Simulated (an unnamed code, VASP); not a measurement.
## One calculation of MnO2, two programs

INCAR

```
PREC     = Accurate       # precision mode
ENCUT    = 600            # plane-wave cutoff, eV
EDIFF    = 1E-6           # SCF threshold, eV
ISMEAR   = -1             # smearing method
SIGMA    = 0.1            # smearing width, eV
LREAL    = F              # projectors in reciprocal space
LASPH    = T              # aspherical terms in the spheres
NELM     = 200            # most SCF steps
ALGO     = Normal         # electronic algorithm
ISIF     = 2              # what is computed and relaxed
LWAVE    = F              # write WAVECAR
LCHARG   = T              # write CHGCAR
ISPIN    = 2              # spin polarisation
MAGMOM   = 3 -3 0 0 0 0   # initial moments
LORBIT   = 11             # projections on sites
LMAXMIX  = 4              # l up to which the mixer works
LDAU     = T              # DFT+U
LDAUTYPE = 2            
LDAUL    = 2 -1           # shell
LDAUU    = 3.55 0         # U, eV
LDAUJ    = 0 0          
LDAUPRINT= 1            
GGA      = PE             # functional
LELF     = T              # ELF
LVHAR    = T            
NBANDS   = 38             # bands
GGA_COMPAT= F
```

KPOINTS

```
regular mesh
0
Gamma
  5 5 8
```

Contents of POSCAR:

```
MnO2
1.0
    4.3808069300      0.0000000000      0.0000000000
    0.0000000000      4.3808069300      0.0000000000
    0.0000000000      0.0000000000      2.8797307800
Mn O
2 4
Direct
    0.0000000000      0.0000000000      0.0000000000
    0.5000000000      0.5000000000      0.5000000000
    0.3040000000      0.3040000000      0.0000000000
    0.6960000000      0.6960000000      0.0000000000
    0.8040000000      0.1960000000      0.5000000000
    0.1960000000      0.8040000000      0.5000000000
```

Input for the unnamed code:

```yaml
crystal:
  lattice:
    - [4.38080693, 0.0, 0.0]
    - [0.0, 4.38080693, 0.0]
    - [0.0, 0.0, 2.87973078]
  atoms:
    - { symbol: Mn, position: [0.0, 0.0, 0.0], spin: 3.0 }
    - { symbol: Mn, position: [0.5, 0.5, 0.5], spin: -3.0 }
    - { symbol: O, position: [0.304, 0.304, 0.0] }
    - { symbol: O, position: [0.696, 0.696, 0.0] }
    - { symbol: O, position: [0.804, 0.196, 0.5] }
    - { symbol: O, position: [0.196, 0.804, 0.5] }
kpoints:
  mp_grid: { grid: [5, 5, 8], shift: [0, 0, 0] }
  band_path:
    path:
      - [0.0, 0.0, 0.0]
      - [0.0, 0.5, 0.0]
      - [0.5, 0.5, 0.0]
      - [0.0, 0.0, 0.0]
      - [0.0, 0.0, 0.5]
      - [0.0, 0.5, 0.5]
      - [0.5, 0.5, 0.5]
      - [0.0, 0.0, 0.5]
      - [0.0, 0.5, 0.0]
      - [0.0, 0.5, 0.5]
      - [0.5, 0.5, 0.0]
    npoints: 6
magnetization:
  spin_polarized: true
scf:
  occupations: { method: fermi_dirac }
  lower_state_search: "off"
  max_iter: 200
hamiltonian:
  pseudopotentials: { kind: paw }
  xc: pbe
  hubbard:
    projectors: all-electron-ortho-atomic
    sites: [{ species: Mn, l: d, u_eff: 3.55 }]
basis:
  ecutwfc: 420
  fft_grid_basis: typed
output:
  forces: true
  stress: true
  eigenvalues: true
  bader: true
  populations: true
  elf: true
  write_potential: true
  volumetric_format: npy
  dos:
    e_range: [-12, 8]
    de: 0.05
    projected: { site_lists: { Mn: [Mn], O: [O] } }
checkpoint:
  read: saved_state
```

Alike in both runs: task single point; functional PBE; k mesh 5 × 5 × 8; collinear spin; Hubbard terms Mn d U = 3.55 eV.

|  | VASP | unnamed code |
| --- | --- | --- |
| version | VASP 6.6.1 | unnamed code |
| potentials or method | VASP PAW PBE potentials, release 64 (Mn_pv, O) | PAW plane waves |
| plane-wave cutoff (eV) | 600 | 420 |
| occupations | fermi-dirac, width 0.1 eV | fermi-dirac |
| valence electrons in the cell | 50 | 54 |

```tsv
	VASP	unnamed code	unnamed code less VASP
pressure (GPa)	10.4	9.0	-1.31
traceless stress, the component that is largest in VASP (GPa)	0.86	0.96	+0.107
rms of the force components (eV/Å)	0.052	0.066	+0.0135
net moment per atom (μB)	0.00	0.00	0.000
size of the moment on the site where the two differ most (μB)	2.88	2.52	-0.360
```

Site moments also hang on the region over which each program counts them. The programs project onto different local orbitals, so the same U acts differently, and such runs can settle in different states. Atom by atom the forces differ by 0.013 eV/Å (rms over components). VASP's potentials hold 50 valence electrons a cell and the unnamed code's 54, so a difference there can come from the potentials and not from the codes. The unnamed code's warnings: stability check not made.
